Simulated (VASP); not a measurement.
Crystal: Be7Te.

```
CELL_PARAMETERS angstrom
-2.95221 2.95221 2.35869
2.95221 -2.95221 2.35869
2.95221 2.95221 -2.35869
ATOMIC_POSITIONS crystal
Be 0.00000 0.24764 0.24764
Be 0.00000 0.75236 0.75236
Be 0.24764 0.00000 0.24764
Be 0.75236 0.00000 0.75236
Be 0.50000 0.00000 0.50000
Be 0.00000 0.50000 0.50000
Be 0.00000 0.00000 0.00000
Te 0.50000 0.50000 0.00000
```

The cell was generated, and may not be a known phase.

| Property | Result |
| --- | --- |
| Program | VASP 6.6.1 |
| Task | relaxation of cell and atoms |
| Functional | PBE |
| Potentials or basis | VASP PAW PBE potentials, release 64 (Be, Te) |
| Cutoff | 600 eV |
| k mesh | 4 × 4 × 4 |
| Occupations | gaussian, width 0.2 eV |
| Spin | no spin polarisation |

At the start: pressure 67.5 GPa; volume 10.28 Å³/atom.

**Question.** How do energy, volume and symmetry change on relaxing?

**Answer.** Over 8 steps the energy falls by 1915.7 meV/atom and the volume is 17.11 Å³/atom (+66.4 %); space group I4/mmm (No. 139, to 0.1 Å) before and after.

Step by step:
```csv
step,energy change (eV),largest force (eV/Å),pressure (GPa),volume (Å³)
1,0.0000,0.1052,67.53,82.23
2,-15.1613,0.0942,0.30,140.29
3,-15.2129,0.1169,-0.75,143.60
4,-15.1965,0.1508,-2.50,150.32
5,-15.2246,0.1310,-1.45,146.07
6,-15.2871,0.1528,-1.04,142.76
7,-15.3164,0.1859,-0.44,138.83
8,-15.3260,0.0241,0.04,136.87
```

Final structure:
```xyz
8
Lattice="-3.9990 3.9990 2.1397 3.9990 -3.9990 2.1397 3.9990 3.9990 -2.1397" Properties=species:S:1:pos:R:3 pbc="T T T"
Be    2.0000    0.0000    0.0000
Be    5.9979    0.0000    0.0000
Be    0.0000    2.0000    0.0000
Be    0.0000    5.9979    0.0000
Be    0.0000    3.9990    0.0000
Be    3.9990    0.0000    0.0000
Be    0.0000    0.0000    0.0000
Te    0.0000    0.0000    2.1397
```

Caveat: the k points lie up to 0.42 Å⁻¹ apart in the final cell, too coarse for converged energies and pressures of a metal; the volume moved by over 15 % at a fixed basis, so the end points are rough.

Run time: the PBE cell relaxation behind this (8 atoms in its input) needed 3.3 min (wall time) on one MPI rank of Intel Xeon 8481C. Launch command: `mpirun -np 1 vasp_std > vasp.out`. The host was shared with other jobs, which can slow a run.
